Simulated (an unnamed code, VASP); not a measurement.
# Ga27SbAs26: VASP beside the unnamed code

```xyz
54
Lattice="0.0000 8.4805 8.4805 8.4805 0.0000 8.4805 8.4805 8.4805 0.0000" Properties=species:S:1:pos:R:3 pbc="T T T"
Ga    0.0000    0.0000    0.0000
Ga    2.8268    2.8268    0.0000
Ga    5.6537    5.6537    0.0000
Ga    2.8268    0.0000    2.8268
Ga    5.6537    2.8268    2.8268
Ga    8.4805    5.6537    2.8268
Ga    5.6537    0.0000    5.6537
Ga    8.4805    2.8268    5.6537
Ga   11.3074    5.6537    5.6537
Ga    0.0000    2.8268    2.8268
Ga    2.8268    5.6537    2.8268
Ga    5.6537    8.4805    2.8268
Ga    2.8268    2.8268    5.6537
Ga    5.6537    5.6537    5.6537
Ga    8.4805    8.4805    5.6537
Ga    5.6537    2.8268    8.4805
Ga    8.4805    5.6537    8.4805
Ga   11.3074    8.4805    8.4805
Ga    0.0000    5.6537    5.6537
Ga    2.8268    8.4805    5.6537
Ga    5.6537   11.3074    5.6537
Ga    2.8268    5.6537    8.4805
Ga    5.6537    8.4805    8.4805
Ga    8.4805   11.3074    8.4805
Ga    5.6537    5.6537   11.3074
Ga    8.4805    8.4805   11.3074
Ga   11.3074   11.3074   11.3074
Sb    1.4134    1.4134    1.4134
As    4.2403    4.2403    1.4134
As    7.0671    7.0671    1.4134
As    4.2403    1.4134    4.2403
As    7.0671    4.2403    4.2403
As    9.8940    7.0671    4.2403
As    7.0671    1.4134    7.0671
As    9.8940    4.2403    7.0671
As   12.7208    7.0671    7.0671
As    1.4134    4.2403    4.2403
As    4.2403    7.0671    4.2403
As    7.0671    9.8940    4.2403
As    4.2403    4.2403    7.0671
As    7.0671    7.0671    7.0671
As    9.8940    9.8940    7.0671
As    7.0671    4.2403    9.8940
As    9.8940    7.0671    9.8940
As   12.7208    9.8940    9.8940
As    1.4134    7.0671    7.0671
As    4.2403    9.8940    7.0671
As    7.0671   12.7208    7.0671
As    4.2403    7.0671    9.8940
As    7.0671    9.8940    9.8940
As    9.8940   12.7208    9.8940
As    7.0671    7.0671   12.7208
As    9.8940    9.8940   12.7208
As   12.7208   12.7208   12.7208
```

Alike in both runs: task electric field gradients; functional PBE; k mesh 2 × 2 × 2; occupations fermi-dirac, width 0.01 eV; no spin polarisation.

|  | VASP | unnamed code |
| --- | --- | --- |
| version | VASP 6.6.1 | unnamed code |
| potentials or method | VASP PAW PBE potentials, release 64 (Ga_d, Sb, As) | plane-wave PAW, scalar-relativistic |
| plane-wave cutoff (eV) | 520 | 420 |
| valence electrons in the cell | 486 | 756 |

VASP gave:

| Item | Value |
| --- | --- |
| gap on the k mesh at the Fermi level (eV) | 0.54 |
| pressure (GPa) | 4.3 |
| rms of the force components (eV/Å) | 0.244 |
| size of Vzz on the site where it differs most (V/Å²) | 29.4 |

Estimate the unnamed code's values.

gap on the k mesh at the Fermi level (eV): 0.54; pressure (GPa): 4.1; rms of the force components (eV/Å): 0.244; size of Vzz on the site where it differs most (V/Å²): 27.0.

Atom by atom the forces differ by 0.001 eV/Å (rms over components). VASP's potentials hold 486 valence electrons a cell and the unnamed code's 756, so a difference there can come from the potentials and not from the codes.

Spin-orbit coupling is off throughout.

Time and hardware:

|  | VASP | unnamed code |
| --- | --- | --- |
| wall time | not given | 81 s |
| run on | 1 MPI rank | 4 threads |
| processor | AMD EPYC 7R13 (Zen 3) | Arm Neoverse V1 |
| GPUs | 1 NVIDIA H100 GPU | none |
| launch command | `mpirun -np 1 vasp_std > vasp.out` | `dft run input.yaml --threads 4 --pin off --max-ram 8192MiB --backend cpu --events-out ev --progress --plain --runs-dir out` |

Each run was timed once on a shared host, so it is rough. A run may also have computed things that aren't shown. The unnamed code was a development build. These times show the scale of the cost.
